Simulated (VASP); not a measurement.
# CeO2 (Fm-3m) in VASP: single point with PBE+D3(BJ)

Aim: the single point of CeO2 with PBE+D3(BJ).

All numbers are computed with VASP 6.6.1; they aren't measurements. Logs are shortened: lines on timing, memory, paths and dates and some standing lists are left out, and cuts for length are marked.

### Step 1. The cell of the first run

The structure is cubic, space group Fm-3m (No. 225). The conventional cell has a = 5.487 Å, b = 5.487 Å, c = 5.487 Å, α = 90.00°, β = 90.00°, γ = 90.00°. Within 3.1 Å of Ce (site symmetry m-3m) lie 8 O at 2.38 Å. Within 3.1 Å of O (site symmetry -43m) lie 4 Ce at 2.38 Å and 6 O at 2.74 Å.

### Step 2. Single point, PBE+D3(BJ) (13.76 Å³/atom)

INCAR

```
ALGO = Normal
EDIFF = 1E-6
ENCUT = 600
GGA = PE
GGA_COMPAT = F
ISIF = 2
ISMEAR = 0
IVDW = 12
LASPH = T
LCHARG = F
LMAXMIX = 6
LREAL = F
LWAVE = F
NBANDS = 19
NELM = 200
PREC = Accurate
SIGMA = 0.02
```

KPOINTS

```
k-points
0
Gamma
  10 10 10
```

POSCAR

```
CeO2
1.0
    0.0000000000      2.7433095698      2.7433095698
    2.7433095698      0.0000000000      2.7433095698
    2.7433095698      2.7433095698      0.0000000000
Ce O
1 2
Direct
    0.0000000000      0.0000000000      0.0000000000
    0.2500000000      0.2500000000      0.2500000000
    0.7500000000      0.7500000000      0.7500000000
```

Potentials or basis: VASP PAW PBE potentials, release 64 (Ce, O).

Command:

```console
cat potpaw_PBE.64/Ce/POTCAR potpaw_PBE.64/O/POTCAR > POTCAR
mpirun -np 1 vasp_std > vasp.out
```

OUTCAR:

```text
EDIFF = 1E-6
   ENCUT = 600
   GGA = PE
   ISIF = 2
   ISMEAR = 0
   IVDW = 12
   LASPH = T
   LREAL = F
   NELM = 200
   PREC = Accurate
 IVDW          = 12

 ion  position               nearest neighbor table
   1  0.000  0.000  0.000-   3 2.38   3 2.38   3 2.38   2 2.38   2 2.38   2 2.38   3 2.38   2 2.38

   2  0.250  0.250  0.250-   1 2.38   1 2.38   1 2.38   1 2.38
   3  0.750  0.750  0.750-   1 2.38   1 2.38   1 2.38   1 2.38

  LATTYP: Found a face centered cubic cell.
 ALAT       =     5.4866191396

  Lattice vectors:

 A1 = (   0.0000000000,   2.7433095698,   2.7433095698)
 A2 = (   2.7433095698,   0.0000000000,   2.7433095698)
 A3 = (   2.7433095698,   2.7433095698,   0.0000000000)

Analysis of symmetry for initial positions (statically):
=====================================================================
 Subroutine PRICEL returns:
 Original cell was already a primitive cell.

 Routine SETGRP: Setting up the symmetry group for a
 face centered cubic supercell.

 Subroutine GETGRP returns: Found 48 space group operations
 (whereof 48 operations were pure point group operations)
 out of a pool of 48 trial point group operations.

The static configuration has the point symmetry O_h .

Analysis of symmetry for dynamics (positions and initial velocities):
=====================================================================
 Subroutine PRICEL returns:
 Original cell was already a primitive cell.

 Routine SETGRP: Setting up the symmetry group for a
 face centered cubic supercell.

 Subroutine GETGRP returns: Found 48 space group operations
 (whereof 48 operations were pure point group operations)
 out of a pool of 48 trial point group operations.

The dynamic configuration has the point symmetry O_h .

 Subroutine INISYM returns: Found 48 space group operations
 (whereof 48 operations are pure point group operations),
 and found     1 'primitive' translations

----------------------------------------------------------------------------------------

                                     Primitive cell

  volume of cell :      41.2909

  direct lattice vectors                    reciprocal lattice vectors
     0.000000000  2.743309570  2.743309570    -0.182261603  0.182261603  0.182261603
     2.743309570  0.000000000  2.743309570     0.182261603 -0.182261603  0.182261603
     2.743309570  2.743309570  0.000000000     0.182261603  0.182261603 -0.182261603

  length of vectors
     3.879625599  3.879625599  3.879625599     0.315686357  0.315686357  0.315686357

  position of ions in fractional coordinates (direct lattice)
     0.000000000  0.000000000  0.000000000
     0.250000000  0.250000000  0.250000000
     0.750000000  0.750000000  0.750000000

  ion indices of the primitive-cell ions
   primitive index   ion index
                 1           1
                 2           2
                 3           3

----------------------------------------------------------------------------------------

 KPOINTS: k-points

Automatic generation of k-mesh.
 Grid dimensions read from file:
 generate k-points for:   10   10   10

 Generating k-lattice:

  Cartesian coordinates                     Fractional coordinates (reciprocal lattice)
    -0.018226160  0.018226160  0.018226160     0.100000000  0.000000000  0.000000000
     0.018226160 -0.018226160  0.018226160     0.000000000  0.100000000  0.000000000
     0.018226160  0.018226160 -0.018226160     0.000000000  0.000000000  0.100000000

  Length of vectors
     0.031568636  0.031568636  0.031568636

  Shift w.r.t. Gamma in fractional coordinates (k-lattice)
     0.000000000  0.000000000  0.000000000

 Subroutine IBZKPT returns following result:
 ===========================================

 Found     47 irreducible k-points:

 Following reciprocal coordinates:
            Coordinates               Weight
  0.000000  0.000000  0.000000      1.000000
  0.100000  0.000000  0.000000      8.000000
  0.200000  0.000000  0.000000      8.000000
  0.300000  0.000000  0.000000      8.000000
  0.400000  0.000000  0.000000      8.000000
  0.500000  0.000000  0.000000      4.000000
[... 16 lines left out ...]
  0.300000  0.300000  0.000000      6.000000
  0.400000  0.300000  0.000000     24.000000
 [... further k-points ...]
   k-points           NKPTS =     47   k-points in BZ     NKDIM =     47   number of bands    NBANDS=     19
   number of dos      NEDOS =    301   number of ions     NIONS =      3
   total plane-waves  NPLWV =  32768
   dimension x,y,z NGX =    32 NGY =   32 NGZ =   32
   dimension x,y,z NGXF=    64 NGYF=   64 NGZF=   64
   ions per type =               1   2
   NGX,Y,Z   is equivalent  to a cutoff of  13.71, 13.71, 13.71 a.u.
   NGXF,Y,Z  is equivalent  to a cutoff of  27.42, 27.42, 27.42 a.u.
 SYSTEM =  unknown system
   PREC   = accura    normal or accurate (medium, high low for compatibility)
   ISTART =      0    job   : 0-new  1-cont  2-samecut
   ICHARG =      2    charge: 1-file 2-atom 10-const
   ISPIN  =      1    spin polarized calculation?
   LNONCOLLINEAR =      F non collinear calculations
   LSORBIT =      F    spin-orbit coupling
   LASPH  =      T    aspherical Exc in radial PAW
   ENCUT  =  600.0 eV  44.10 Ry    6.64 a.u.   7.75  7.75  7.75*2*pi/ulx,y,z
   NELM   =    200;   NELMIN=  2; NELMDL= -5     # of ELM steps
   EDIFF  = 0.1E-05   stopping-criterion for ELM
   LREAL  =      F    real-space projection
   EDIFFG = 0.1E-04   stopping-criterion for IOM
   NSW    =      0    number of steps for IOM
   IBRION =     -1    ionic relax: 0-MD 1-quasi-New 2-CG
   NFREE  =      0    steps in history (QN), initial steepest desc. (CG)
   ISIF   =      2    stress and relaxation
   ISYM   =      2    0-nonsym 1-usesym 2-fastsym
   POTIM  = 0.5000    time-step for ionic-motion
   TEBEG  =    0.0;   TEEND  =   0.0 temperature during run
   PSTRESS=    0.0 pullay stress
   NELECT =      24.0000    total number of electrons
   NUPDOWN=      -1.0000    fix difference up-down
   EMIN   =  10.00;   EMAX   =-10.00  energy-range for DOS
   EFERMI =   0.00;   METHOD = LEGACY
   ISMEAR =     0;   SIGMA  =   0.02  broadening in eV -4-tet -1-fermi 0-gaus
   EFERMI_NEDOS =   21; number of points for ismear=-14 and -15
   IALGO  =     38    algorithm
   IMIX   =      4    mixing-type and parameters
     AMIX     =   0.40;   BMIX     =  1.00
     AMIX_MAG =   1.60;   BMIX_MAG =  1.00
  volume/ion in A,a.u.               =      13.76        92.88
  Fermi-wavevector in a.u.,A,eV,Ry     =   1.366240  2.581820 25.396806  1.866613
  Thomas-Fermi vector in A             =   2.492398
   LORBIT       =      0    0 simple, 1 ext, 2 COOP (PROOUT), +10 PAW based schemes
   GGA     = PE    functional components
   LHFCALC =     F    Hartree Fock is set to
   AEXX    =    0.0000 exact exchange contribution
   IVDW    =    12    specifies the selected vdW correction
   LEPSILON=     F    determine dielectric tensor
   LRPA    =     F    only Hartree local field effects (RPA)
 non-spin polarized calculation
 Gauss-broadening in eV      SIGMA  =   0.02
  energy-cutoff  :      600.00
  volume of cell :       41.29
 maximum number of plane-waves:      1411
   NGX = 15   NGY = 15   NGZ = 15

 number of electron      23.9999993 magnetization

 Free energy of the ion-electron system (eV)
  ---------------------------------------------------
  ext. energy  EPLUGINS =         0.00000000
  ---------------------------------------------------
  free energy    TOTEN  =       -26.23242931 eV

  energy without entropy =      -26.23242931  energy(sigma->0) =      -26.23242931

 E-fermi :   5.0603     XC(G=0): -11.1012

 val. band max:        4.8941909909   @ k =  -0.3000   0.3000   0.0000
 cond. band min:       6.7454617619   @ k =   0.5000   0.0000   0.0000
 fundamental gap:      1.8512707710
 Fermi energy:         5.0602658249

 k-point     1 :       0.0000    0.0000    0.0000
  band No.  band energies     occupation
      1     -27.5820      2.00000
      2     -11.3215      2.00000
      3     -10.3752      2.00000
      4      -9.7712      2.00000
      5      -9.7712      2.00000
      6      -9.7712      2.00000
[... 11 lines left out ...]
     18       7.6615      0.00000
     19       7.6615      0.00000

 k-point     2 :       0.1000    0.0000    0.0000
  band No.  band energies     occupation
      1     -27.5659      2.00000
      2     -11.6743      2.00000
      3     -10.4481      2.00000
      4      -9.7920      2.00000
      5      -9.7920      2.00000
      6      -9.4005      2.00000
[... 11 lines left out ...]
     18       7.6029      0.00000
     19       7.6029      0.00000

 k-point     3 :       0.2000    0.0000    0.0000
  band No.  band energies     occupation
      1     -27.5234      2.00000
      2     -12.2783      2.00000
      3     -10.6557      2.00000
      4      -9.8456      2.00000
      5      -9.8456      2.00000
      6      -8.7152      2.00000
[... 11 lines left out ...]
     18       7.5062      0.00000
     19       7.5062      0.00000

 k-point     4 :       0.3000    0.0000    0.0000
  band No.  band energies     occupation
      1     -27.4699      2.00000
      2     -12.8129      2.00000
      3     -10.8943      2.00000
      4      -9.9101      2.00000
      5      -9.9101      2.00000
      6      -8.0666      2.00000
[... 11 lines left out ...]
     18       7.4715      0.00000
     19       7.4715      0.00000

 k-point     5 :       0.4000    0.0000    0.0000
  band No.  band energies     occupation
      1     -27.4258      2.00000
      2     -13.1706      2.00000
      3     -11.0717      2.00000
      4      -9.9609      2.00000
      5      -9.9609      2.00000
      6      -7.6092      2.00000
[... 11 lines left out ...]
     18       7.4942      0.00000
     19       7.5302      0.00000

 k-point     6 :       0.5000    0.0000    0.0000
  band No.  band energies     occupation
      1     -27.4088      2.00000
      2     -13.2961      2.00000
      3     -11.1361      2.00000
      4      -9.9800      2.00000
      5      -9.9800      2.00000
      6      -7.4439      2.00000
[... 11 lines left out ...]
     18       7.5138      0.00000
     19       7.5838      0.00000

 k-point     7 :       0.1000    0.1000    0.0000
  band No.  band energies     occupation
      1     -27.5605      2.00000
      2     -11.7677      2.00000
      3     -10.4494      2.00000
      4      -9.8245      2.00000
      5      -9.8245      2.00000
      6      -9.2733      2.00000
[... 11 lines left out ...]
     18       7.6151      0.00000
     19       7.6151      0.00000

 k-point     8 :       0.2000    0.1000    0.0000
  band No.  band energies     occupation
      1     -27.5268      2.00000
      2     -12.2227      2.00000
      3     -10.6807      2.00000
      4      -9.8870      2.00000
      5      -9.7539      2.00000
      6      -8.7829      2.00000
[... 256 lines left out ...]
 k-point    20 :      -0.4000    0.2000    0.0000
  band No.  band energies     occupation
      1     -27.3855      2.00000
      2     -13.0889      2.00000
      3     -12.1677      2.00000
      4     -10.0529      2.00000
      5      -8.8849      2.00000
      6      -7.7800      2.00000
[... 11 lines left out ...]
     18       7.3348      0.00000
     19       7.6732      0.00000

 k-point    21 :      -0.3000    0.2000    0.0000
  band No.  band energies     occupation
      1     -27.4094      2.00000
      2     -12.9438      2.00000
      3     -12.0531      2.00000
      4      -9.9827      2.00000
      5      -8.8547      2.00000
      6      -8.0466      2.00000
[... 11 lines left out ...]
     18       7.2931      0.00000
     19       7.5802      0.00000

 k-point    22 :      -0.2000    0.2000    0.0000
  band No.  band energies     occupation
      1     -27.4513      2.00000
      2     -12.7636      2.00000
      3     -11.6255      2.00000
      4      -9.9062      2.00000
      5      -9.1067      2.00000
      6      -8.2967      2.00000
[... 11 lines left out ...]
     18       7.3081      0.00000
     19       7.4737      0.00000

 k-point    23 :       0.3000    0.3000    0.0000
  band No.  band energies     occupation
      1     -27.4324      2.00000
      2     -13.0830      2.00000
      3     -10.8482      2.00000
      4     -10.1202      2.00000
      5     -10.1202      2.00000
      6      -7.6152      2.00000
[... 11 lines left out ...]
     18       7.3547      0.00000
     19       7.4959      0.00000

 k-point    24 :       0.4000    0.3000    0.0000
  band No.  band energies     occupation
      1     -27.3974      2.00000
      2     -13.2744      2.00000
      3     -11.3018      2.00000
      4     -10.1775      2.00000
      5      -9.8080      2.00000
      6      -7.3688      2.00000
[... 11 lines left out ...]
     18       7.3334      0.00000
     19       7.6261      0.00000

 [... further k-points ...]

------------------------ aborting loop because EDIFF is reached ----------------------------------------

 Edisp (eV)   -0.71736

 E8    (eV) :    -0.3315

  FORCE on cell =-STRESS in cart. coord.  units (eV):
  Direction    XX          YY          ZZ          XY          YZ          ZX
  --------------------------------------------------------------------------------------
  -------------------------------------------------------------------------------------
  Total      -1.33434    -1.33434    -1.33434    -0.00000     0.00000     0.00000
  in kB     -51.77545   -51.77545   -51.77545    -0.00000     0.00000     0.00000
  external pressure =      -51.78 kB  Pullay stress =        0.00 kB

 VOLUME and BASIS-vectors are now :
 -----------------------------------------------------------------------------
  energy-cutoff  :      600.00
  volume of cell :       41.29
      direct lattice vectors                 reciprocal lattice vectors
     0.000000000  2.743309570  2.743309570    -0.182261603  0.182261603  0.182261603
     2.743309570  0.000000000  2.743309570     0.182261603 -0.182261603  0.182261603
     2.743309570  2.743309570  0.000000000     0.182261603  0.182261603 -0.182261603

 POSITION                                       TOTAL-FORCE (eV/Angst)
 -----------------------------------------------------------------------------------
      0.00000      0.00000      0.00000         0.000000     -0.000000      0.000000
      1.37165      1.37165      1.37165        -0.000000     -0.000000     -0.000000
      4.11496      4.11496      4.11496         0.000000      0.000000      0.000000
 -----------------------------------------------------------------------------------
    total drift:                                0.000000     -0.000000      0.000000

  FREE ENERGIE OF THE ION-ELECTRON SYSTEM (eV)
  ---------------------------------------------------
  free  energy   TOTEN  =       -26.9497879080 eV

  energy  without entropy=      -26.9497879080  energy(sigma->0) =      -26.94978791
```

Run time: 69 s. Hardware: 1 thread of Intel Xeon 8481C, shared host; peak memory 0.23 GiB.

What came out:

```
Free energy                : -26.9498 eV
Pressure                   : -5.2 GPa
Band gap on the k mesh     : 1.85 eV (least direct gap 1.92 eV)
Dispersion energy per atom : -0.239 eV
```

Caveat: the cell stands under tension; spin-orbit coupling is left out, which moves the levels of the heavy elements. Spin polarisation is off, so any magnetic state and its effect on volume and gap are missing.
